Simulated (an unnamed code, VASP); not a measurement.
## Ti in VASP and in the unnamed code

The input INCAR:

```
PREC = Accurate
ENCUT = 520
EDIFF = 1E-6
ISMEAR = -1
SIGMA = 0.05
LREAL = F
LASPH = T
NELM = 150
ALGO = Normal
ISIF = 2
LWAVE = F
LCHARG = F
ISPIN = 2
MAGMOM = 1 1
LORBIT = 11
LMAXMIX = 4
GGA = RP
NBANDS = 23
```

The input KPOINTS:

```
regular mesh
0
Gamma
  20 20 11
```

File POSCAR:

```
Ti
1.0
    2.9274006415      0.0000000000      0.0000000000
   -1.4637003207      2.5352033226      0.0000000000
    0.0000000000      0.0000000000      4.6317945199
Ti
2
Direct
    0.3333333333      0.6666666667      0.2500000000
    0.6666666667      0.3333333333      0.7500000000
```

Input for the unnamed code:

```yaml
crystal:
  lattice:
    - [2.9274006415, 0.0, 0.0]
    - [-1.4637003207, 2.5352033226, 0.0]
    - [0.0, 0.0, 4.6317945199]
  atoms:
    - { symbol: Ti, position: [0.3333333333, 0.6666666667, 0.25], spin: 1.0 }
    - { symbol: Ti, position: [0.6666666667, 0.3333333333, 0.75], spin: 1.0 }
hamiltonian:
  xc: rpbe
  pseudopotentials:
    kind: paw
    paw:
      Ti: "pseudopotentials/Ti.paw"
basis:
  ecutwfc: 420
  fft_grid_basis: typed
kpoints:
  mp_grid: { grid: [20, 20, 11], shift: [0, 0, 0] }
magnetization:
  spin_polarized: true
scf:
  occupations: { method: fermi_dirac, width: 0.05 }
output:
  stress: true
```

Alike in both runs: task single point; functional RPBE; k mesh 20 × 20 × 11; occupations fermi-dirac, width 0.05 eV; collinear spin.

|  | VASP | unnamed code |
| --- | --- | --- |
| version | VASP 6.6.1 | unnamed code |
| potentials or method | VASP PAW PBE potentials, release 64 (Ti_sv) | plane waves (420 eV) with PAW, scalar-relativistic |
| plane-wave cutoff (eV) | 520 | 420 |
| valence electrons in the cell | 24 | 24 |

```csv
,VASP,unnamed code,unnamed code less VASP
pressure (GPa),4.3,4.6,+0.28
"traceless stress, the component that is largest in VASP (GPa)",0.11,0.11,-0.002
net moment per atom (μB),0.00,0.00,0.000
```

VASP's potentials were made for PBE, not for RPBE. With one functional, cell and mesh, what is left measures potentials, basis and numerics. The unnamed code's warnings: seeded moment not kept.
